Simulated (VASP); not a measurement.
# Tl (I4/mmm) in VASP: a series of runs

Runs on Tl. Level: PBEsol. Tasks: single point.

Everything below comes from runs of VASP 6.6.1. Logs are shortened: lines on timing, memory, paths and dates and some standing lists are left out, and cuts for length are marked.

### Step 1. The cell of the first run

Symmetry: I4/mmm, No. 139, tetragonal system. The conventional cell has a = 3.494 Å, b = 3.494 Å, c = 3.882 Å, α = 90.00°, β = 90.00°, γ = 90.00°. Tl (site symmetry 4/mmm) has 14 Tl at 3.14 to 3.88 Å within 4.1 Å.

### Step 2. Single point, PBEsol (strain -0.1000 x Voigt [1, 1, 0, 0, 0, 0])

Input file INCAR:

```
PREC = Accurate ; ENCUT = 520
EDIFF = 1E-6 ; ISMEAR = 0
SIGMA = 0.15 ; LREAL = False
LASPH = True ; NELM = 100
ALGO = Fast ; ISIF = 2
LWAVE = False ; LCHARG = False
GGA = PS ; NBANDS = 12
```

Input file KPOINTS:

```
Automatic mesh
0
Gamma
  18 18 18
```

Input file POSCAR:

```
Tl
1.0
   -1.7469000000      1.7469000000      1.9410000000
    1.7469000000     -1.7469000000      1.9410000000
    1.7469000000      1.7469000000     -1.9410000000
Tl
1
Direct
    0.0000000000      0.0000000000      0.0000000000
```

Potentials or basis: VASP PAW PBE potentials, release 64 (Tl_d).

Command:

```
$ cat potpaw_PBE.64/Tl_d/POTCAR > POTCAR
$ mpirun -np 1 vasp_std > vasp.out
```

OUTCAR:

```text
PREC = Accurate
   ENCUT = 520
   EDIFF = 1E-6
   ISMEAR = 0
   LREAL = False
   LASPH = True
   NELM = 100
   ISIF = 2
   GGA = PS

 ion  position               nearest neighbor table
   1  0.000  0.000  0.000-

  LATTYP: Found a body centered tetragonal cell.
 ALAT       =     3.4938000000
 C/A-ratio  =     1.1111111111

  Lattice vectors:

 A1 = (  -1.7469000000,   1.7469000000,   1.9410000000)
 A2 = (   1.7469000000,  -1.7469000000,   1.9410000000)
 A3 = (   1.7469000000,   1.7469000000,  -1.9410000000)

Analysis of symmetry for initial positions (statically):
=====================================================================
 Subroutine PRICEL returns:
 Original cell was already a primitive cell.

 Routine SETGRP: Setting up the symmetry group for a
 body centered tetragonal supercell.

 Subroutine GETGRP returns: Found 16 space group operations
 (whereof 16 operations were pure point group operations)
 out of a pool of 16 trial point group operations.

The static configuration has the point symmetry D_4h.

Analysis of symmetry for dynamics (positions and initial velocities):
=====================================================================
 Subroutine PRICEL returns:
 Original cell was already a primitive cell.

 Routine SETGRP: Setting up the symmetry group for a
 body centered tetragonal supercell.

 Subroutine GETGRP returns: Found 16 space group operations
 (whereof 16 operations were pure point group operations)
 out of a pool of 16 trial point group operations.

The dynamic configuration has the point symmetry D_4h.

 Subroutine INISYM returns: Found 16 space group operations
 (whereof 16 operations are pure point group operations),
 and found     1 'primitive' translations

----------------------------------------------------------------------------------------

                                     Primitive cell

  volume of cell :      23.6931

  direct lattice vectors                    reciprocal lattice vectors
    -1.746900000  1.746900000  1.941000000     0.000000000  0.286221306  0.257599176
     1.746900000 -1.746900000  1.941000000     0.286221306  0.000000000  0.257599176
     1.746900000  1.746900000 -1.941000000     0.286221306  0.286221306  0.000000000

  length of vectors
     3.141782968  3.141782968  3.141782968     0.385071385  0.385071385  0.404778053

  position of ions in fractional coordinates (direct lattice)
     0.000000000  0.000000000  0.000000000

  ion indices of the primitive-cell ions
   primitive index   ion index
                 1           1

----------------------------------------------------------------------------------------

 KPOINTS: Automatic mesh

Automatic generation of k-mesh.
 Grid dimensions read from file:
 generate k-points for:   18   18   18

 Generating k-lattice:

  Cartesian coordinates                     Fractional coordinates (reciprocal lattice)
     0.000000000  0.015901184  0.014311065     0.055555556 -0.000000000  0.000000000
     0.015901184  0.000000000  0.014311065    -0.000000000  0.055555556  0.000000000
     0.015901184  0.015901184  0.000000000     0.000000000  0.000000000  0.055555556

  Length of vectors
     0.021392855  0.021392855  0.022487670

  Shift w.r.t. Gamma in fractional coordinates (k-lattice)
     0.000000000  0.000000000  0.000000000

 Subroutine IBZKPT returns following result:
 ===========================================

 Found    480 irreducible k-points:

 Following reciprocal coordinates:
            Coordinates               Weight
  0.000000  0.000000  0.000000      1.000000
  0.055556  0.000000 -0.000000      8.000000
  0.111111  0.000000 -0.000000      8.000000
  0.166667  0.000000  0.000000      8.000000
  0.222222  0.000000  0.000000      8.000000
  0.277778  0.000000 -0.000000      8.000000
[... 16 lines left out ...]
 -0.277778  0.055556  0.000000     16.000000
 -0.222222  0.055556  0.000000     16.000000
 [... further k-points ...]
   k-points           NKPTS =    480   k-points in BZ     NKDIM =    480   number of bands    NBANDS=     12
   number of dos      NEDOS =    301   number of ions     NIONS =      1
   total plane-waves  NPLWV =  13824
   dimension x,y,z NGX =    24 NGY =   24 NGZ =   24
   dimension x,y,z NGXF=    48 NGYF=   48 NGZF=   48
   ions per type =               1
   NGX,Y,Z   is equivalent  to a cutoff of  12.70, 12.70, 12.70 a.u.
   NGXF,Y,Z  is equivalent  to a cutoff of  25.40, 25.40, 25.40 a.u.
 SYSTEM =  unknown system
   PREC   = accura    normal or accurate (medium, high low for compatibility)
   ISTART =      0    job   : 0-new  1-cont  2-samecut
   ICHARG =      2    charge: 1-file 2-atom 10-const
   ISPIN  =      1    spin polarized calculation?
   LNONCOLLINEAR =      F non collinear calculations
   LSORBIT =      F    spin-orbit coupling
   LASPH  =      T    aspherical Exc in radial PAW
   ENCUT  =  520.0 eV  38.22 Ry    6.18 a.u.   5.84  5.84  5.84*2*pi/ulx,y,z
   NELM   =    100;   NELMIN=  2; NELMDL= -5     # of ELM steps
   EDIFF  = 0.1E-05   stopping-criterion for ELM
   LREAL  =      F    real-space projection
   EDIFFG = 0.1E-04   stopping-criterion for IOM
   NSW    =      0    number of steps for IOM
   IBRION =     -1    ionic relax: 0-MD 1-quasi-New 2-CG
   NFREE  =      0    steps in history (QN), initial steepest desc. (CG)
   ISIF   =      2    stress and relaxation
   ISYM   =      2    0-nonsym 1-usesym 2-fastsym
   POTIM  = 0.5000    time-step for ionic-motion
   TEBEG  =    0.0;   TEEND  =   0.0 temperature during run
   PSTRESS=    0.0 pullay stress
   NELECT =      13.0000    total number of electrons
   NUPDOWN=      -1.0000    fix difference up-down
   EMIN   =  10.00;   EMAX   =-10.00  energy-range for DOS
   EFERMI =   0.00;   METHOD = LEGACY
   ISMEAR =     0;   SIGMA  =   0.15  broadening in eV -4-tet -1-fermi 0-gaus
   EFERMI_NEDOS =   21; number of points for ismear=-14 and -15
   IALGO  =     68    algorithm
   IMIX   =      4    mixing-type and parameters
     AMIX     =   0.40;   BMIX     =  1.00
     AMIX_MAG =   1.60;   BMIX_MAG =  1.00
  volume/ion in A,a.u.               =      23.69       159.89
  Fermi-wavevector in a.u.,A,eV,Ry     =   1.340238  2.532683 24.439317  1.796239
  Thomas-Fermi vector in A             =   2.468567
   LORBIT       =      0    0 simple, 1 ext, 2 COOP (PROOUT), +10 PAW based schemes
   GGA     = PS    functional components
   LHFCALC =     F    Hartree Fock is set to
   AEXX    =    0.0000 exact exchange contribution
   IVDW    =     0    specifies the selected vdW correction
   LEPSILON=     F    determine dielectric tensor
   LRPA    =     F    only Hartree local field effects (RPA)
 non-spin polarized calculation
 RMM-DIIS sequential band-by-band and
 Gauss-broadening in eV      SIGMA  =   0.15
  energy-cutoff  :      520.00
  volume of cell :       23.69
 maximum number of plane-waves:       676
   NGX = 11   NGY = 11   NGZ = 11

 number of electron      13.0000006 magnetization

 Free energy of the ion-electron system (eV)
  ---------------------------------------------------
  ext. energy  EPLUGINS =         0.00000000
  ---------------------------------------------------
  free energy    TOTEN  =        -2.48252916 eV

  energy without entropy =       -2.47765093  energy(sigma->0) =       -2.48009004

 E-fermi :   8.6136     XC(G=0): -11.3432

 val. band max:        8.6112758163   @ k =  -0.4444   0.5000   0.2778
 cond. band min:       8.6195816089   @ k =   0.5000   0.2778   0.1111
 fundamental gap:      0.0083057926
 Fermi energy:         8.6136244940

 k-point     1 :       0.0000    0.0000    0.0000
  band No.  band energies     occupation
      1      -3.4498      2.00000
      2      -3.4498      2.00000
      3      -3.2511      2.00000
      4      -2.9307      2.00000
      5      -2.8687      2.00000
      6      -2.6749      2.00000
      7      20.4389      0.00000
      8      20.8992      0.00000
      9      20.9527      0.00000
     10      20.9527      0.00000
     11      23.0387      0.00000
     12      23.0387      0.00000

 k-point     2 :       0.0556    0.0000   -0.0000
  band No.  band energies     occupation
      1      -3.4443      2.00000
      2      -3.4383      2.00000
      3      -3.2427      2.00000
      4      -2.8787      2.00000
      5      -2.8438      2.00000
      6      -2.6812      2.00000
      7      19.8811      0.00000
      8      20.4627      0.00000
      9      20.8296      0.00000
     10      20.9251      0.00000
     11      22.6926      0.00000
     12      22.8125      0.00000

 k-point     3 :       0.1111    0.0000   -0.0000
  band No.  band energies     occupation
      1      -3.4407      2.00000
      2      -3.4234      2.00000
      3      -3.1997      2.00000
      4      -2.8918      2.00000
      5      -2.6982      2.00000
      6      -2.5872      2.00000
      7      17.9387      0.00000
      8      20.1289      0.00000
      9      20.3983      0.00000
     10      21.0976      0.00000
     11      22.1318      0.00000
     12      22.4093      0.00000

 k-point     4 :       0.1667    0.0000    0.0000
  band No.  band energies     occupation
      1      -3.4574      2.00000
      2      -3.4347      2.00000
      3      -3.0966      2.00000
      4      -2.9086      2.00000
      5      -2.7159      2.00000
      6      -2.1470      2.00000
      7      15.7670      0.00000
      8      19.5453      0.00000
      9      19.6404      0.00000
     10      21.4525      0.00000
     11      21.7445      0.00000
     12      22.1465      0.00000

 k-point     5 :       0.2222    0.0000    0.0000
  band No.  band energies     occupation
      1      -3.5017      2.00000
      2      -3.4683      2.00000
      3      -2.9451      2.00000
      4      -2.9193      2.00000
      5      -2.7278      2.00000
      6      -1.5255      2.00000
      7      13.5958      0.00000
      8      18.7271      0.00000
      9      18.8673      0.00000
     10      21.4015      0.00000
     11      22.0242      0.00000
     12      22.0698      0.00000
[... 228 lines left out ...]
      1      -3.6655      2.00000
      2      -3.5614      2.00000
      3      -2.9382      2.00000
      4      -2.6969      2.00000
      5      -2.5392      2.00000
      6       0.9096      2.00000
      7       8.5043      1.69734
      8      16.2647      0.00000
      9      17.1854      0.00000
     10      21.6043      0.00000
     11      22.1882      0.00000
     12      22.7639      0.00000

 k-point    22 :      -0.3333    0.0556    0.0000
  band No.  band energies     occupation
      1      -3.6019      2.00000
      2      -3.5192      2.00000
      3      -2.9295      2.00000
      4      -2.7433      2.00000
      5      -2.6726      2.00000
      6      -0.1393      2.00000
      7      10.4177      0.00000
      8      16.9548      0.00000
      9      17.6402      0.00000
     10      21.6723      0.00000
     11      22.0332      0.00000
     12      22.4557      0.00000

 k-point    23 :      -0.2778    0.0556    0.0000
  band No.  band energies     occupation
      1      -3.5407      2.00000
      2      -3.4693      2.00000
      3      -2.9176      2.00000
      4      -2.8909      2.00000
      5      -2.7132      2.00000
      6      -1.0275      2.00000
      7      12.4520      0.00000
      8      17.7749      0.00000
      9      18.2355      0.00000
     10      21.6371      0.00000
     11      21.8238      0.00000
     12      22.3299      0.00000

 k-point    24 :      -0.2222    0.0556    0.0000
  band No.  band energies     occupation
      1      -3.4946      2.00000
      2      -3.4220      2.00000
      3      -3.0497      2.00000
      4      -2.9014      2.00000
      5      -2.7202      2.00000
      6      -1.7460      2.00000
      7      14.5813      0.00000
      8      18.6193      0.00000
      9      18.9873      0.00000
     10      21.2506      0.00000
     11      21.8383      0.00000
     12      22.3861      0.00000

 [... further k-points ...]
[... 5 lines left out ...]
  --------------------------------------------------------------------------------------
  -------------------------------------------------------------------------------------
  Total        1.7001856      1.7001856      1.6023411      0.0000000      0.0000000     -0.0000000
  in kB      114.9702005    114.9702005    108.3537502      0.0000000      0.0000000     -0.0000000
  external PRESSURE =     112.7647171 kB  Pullay stress =       0.0000000 kB

 VOLUME and BASIS-vectors are now :
 -----------------------------------------------------------------------------
  energy-cutoff  :      520.00
  volume of cell :       23.69
      direct lattice vectors                 reciprocal lattice vectors
    -1.746900000  1.746900000  1.941000000     0.000000000  0.286221306  0.257599176
     1.746900000 -1.746900000  1.941000000     0.286221306  0.000000000  0.257599176
     1.746900000  1.746900000 -1.941000000     0.286221306  0.286221306  0.000000000

 POSITION                                       TOTAL-FORCE (eV/Angst)
 -----------------------------------------------------------------------------------
      0.00000      0.00000      0.00000        -0.000000      0.000000      0.000000
 -----------------------------------------------------------------------------------
    total drift:                               -0.000000      0.000000      0.000000

  FREE ENERGIE OF THE ION-ELECTRON SYSTEM (eV)
  ---------------------------------------------------
  free  energy   TOTEN  =        -2.4825291551 eV

  energy  without entropy=       -2.4776509311  energy(sigma->0) =       -2.48009004
```

It took 2.4 min on 1 thread of Intel Xeon 8259CL, shared host; peak memory 0.25 GiB.

What came out:

```
Free energy            : -2.4825 eV
Pressure               : 11.3 GPa
Band gap on the k mesh : zero (an odd number of electrons rules out a gap without spin polarisation)
```

Levels at points of the mesh, in eV from the Fermi level:
```csv
k point,band 2,band 3,band 4,band 5,band 6,band 7,band 8,band 9,band 10,band 11
"(0.00, 0.00, 0.00)",-12.06,-11.86,-11.54,-11.48,-11.29,11.83,12.29,12.34,12.34,14.43
"(0.50, 0.00, 0.00)",-12.23,-11.56,-11.28,-10.93,-5.08,-3.75,7.32,8.33,12.56,13.31
"(0.50, 0.50, 0.00)",-12.40,-11.25,-11.25,-10.87,-4.36,-3.35,5.64,6.49,10.43,11.66
"(0.50, 0.50, 0.50)",-12.41,-11.06,-10.98,-10.98,-0.73,-0.12,2.17,2.17,6.92,7.99
```

Caveat: the cell differs from its parent crystal (strain -0.1000 x Voigt [1, 1, 0, 0, 0, 0]); the cell stands under pressure; the PAW data sets were made with another functional, which shifts forces and pressure a little; spin-orbit coupling is left out, which moves the levels of the heavy elements.

### Step 3. Single point, PBEsol (strain -0.0750 x Voigt [1, 1, 0, 0, 0, 0])

Input file INCAR:

```
SYSTEM = Tl
ALGO     = Fast           ! electronic algorithm
EDIFF    = 1E-7           ! SCF threshold, eV
ENCUT    = 520            ! plane-wave cutoff, eV
GGA      = PS             ! functional
ISIF     = 2              ! what is computed and relaxed
ISMEAR   = 0              ! smearing method
LASPH    = .TRUE.         ! aspherical terms in the spheres
LCHARG   = .FALSE.        ! write CHGCAR
LREAL    = .FALSE.        ! projectors in reciprocal space
LWAVE    = .FALSE.        ! write WAVECAR
NBANDS   = 12             ! bands
NELM     = 60             ! most SCF steps
PREC     = Accurate       ! precision mode
SIGMA    = 0.15           ! smearing width, eV
```

Input file KPOINTS:

```
k-points
0
G
  18 18 18
  0 0 0
```

Input file POSCAR:

```
Tl
1.0
   -1.7954250000      1.7954250000      1.9410000000
    1.7954250000     -1.7954250000      1.9410000000
    1.7954250000      1.7954250000     -1.9410000000
Tl
1
Direct
    0.0000000000      0.0000000000      0.0000000000
```

Potentials or basis: VASP PAW PBE potentials, release 64 (Tl_d).

Command:

```
$ cat potpaw_PBE.64/Tl_d/POTCAR > POTCAR
$ mpirun -np 1 vasp_std > vasp.out
```

OUTCAR:

```text
SYSTEM = Tl
   EDIFF = 1E-7
   ENCUT = 520
   GGA = PS
   ISIF = 2
   ISMEAR = 0
   LASPH = .TRUE.
   LREAL = .FALSE.
   NELM = 60
   PREC = Accurate

 ion  position               nearest neighbor table
   1  0.000  0.000  0.000-

  LATTYP: Found a body centered tetragonal cell.
 ALAT       =     3.5908500000
 C/A-ratio  =     1.0810810811

  Lattice vectors:

 A1 = (  -1.7954250000,   1.7954250000,   1.9410000000)
 A2 = (   1.7954250000,  -1.7954250000,   1.9410000000)
 A3 = (   1.7954250000,   1.7954250000,  -1.9410000000)

Analysis of symmetry for initial positions (statically):
=====================================================================
 Subroutine PRICEL returns:
 Original cell was already a primitive cell.

 Routine SETGRP: Setting up the symmetry group for a
 body centered tetragonal supercell.

 Subroutine GETGRP returns: Found 16 space group operations
 (whereof 16 operations were pure point group operations)
 out of a pool of 16 trial point group operations.

The static configuration has the point symmetry D_4h.

[... 168 lines left out ...]
      1      -3.9962      2.00000
      2      -3.9962      2.00000
      3      -3.8624      2.00000
      4      -3.4512      2.00000
      5      -3.3228      2.00000
      6      -3.1635      2.00000
      7      19.7549      0.00000
      8      19.8716      0.00000
      9      19.9745      0.00000
     10      19.9745      0.00000
     11      21.5107      0.00000
     12      21.5107      0.00000
[... 331 lines left out ...]
 k-point    24 :      -0.2222    0.0556    0.0000
  band No.  band energies     occupation
      1      -4.0299      2.00000
      2      -3.9804      2.00000
      3      -3.6489      2.00000
      4      -3.4916      2.00000
      5      -3.3582      2.00000
      6      -2.0634      2.00000
      7      13.6975      0.00000
      8      17.3919      0.00000
      9      17.8271      0.00000
     10      20.5578      0.00000
     11      20.6708      0.00000
     12      21.1384      0.00000

 [... further k-points ...]

------------------------ aborting loop because EDIFF is reached ----------------------------------------

  FORCE on cell =-STRESS in cart. coord.  units (eV):
  Direction    XX          YY          ZZ          XY          YZ          ZX
  --------------------------------------------------------------------------------------
  -------------------------------------------------------------------------------------
  Total        1.1018331      1.1018331      0.9939382      0.0000000      0.0000000      0.0000000
  in kB       70.5352677     70.5352677     63.6282391      0.0000000      0.0000000      0.0000000
  external PRESSURE =      68.2329248 kB  Pullay stress =       0.0000000 kB

 VOLUME and BASIS-vectors are now :
 -----------------------------------------------------------------------------
  energy-cutoff  :      520.00
  volume of cell :       25.03
      direct lattice vectors                 reciprocal lattice vectors
    -1.795425000  1.795425000  1.941000000     0.000000000  0.278485595  0.257599176
     1.795425000 -1.795425000  1.941000000     0.278485595  0.000000000  0.257599176
     1.795425000  1.795425000 -1.941000000     0.278485595  0.278485595  0.000000000

 POSITION                                       TOTAL-FORCE (eV/Angst)
 -----------------------------------------------------------------------------------
      0.00000      0.00000      0.00000        -0.000000     -0.000000      0.000000
 -----------------------------------------------------------------------------------
    total drift:                                0.000000      0.000000      0.000000

  FREE ENERGIE OF THE ION-ELECTRON SYSTEM (eV)
  ---------------------------------------------------
  free  energy   TOTEN  =        -2.5595295140 eV

  energy  without entropy=       -2.5544913578  energy(sigma->0) =       -2.55701044
```

Run time: 3 min. Hardware: 1 thread of Intel Xeon 8259CL, shared host; peak memory 0.25 GiB.

Results:

```yaml
Free_energy: -2.5595 eV
Pressure: 6.8 GPa
Band_gap_on_the_k_mesh: zero (an odd number of electrons rules out a gap without spin polarisation)
```

Caveat: the cell differs from its parent crystal (strain -0.0750 x Voigt [1, 1, 0, 0, 0, 0]); the cell stands under pressure; the PAW data sets were made with another functional, which shifts forces and pressure a little; spin-orbit coupling is left out, which moves the levels of the heavy elements.

(Continued in part 2 of 2.)

The gap in the log of VASP goes by the Fermi energy; the results here count the filled bands.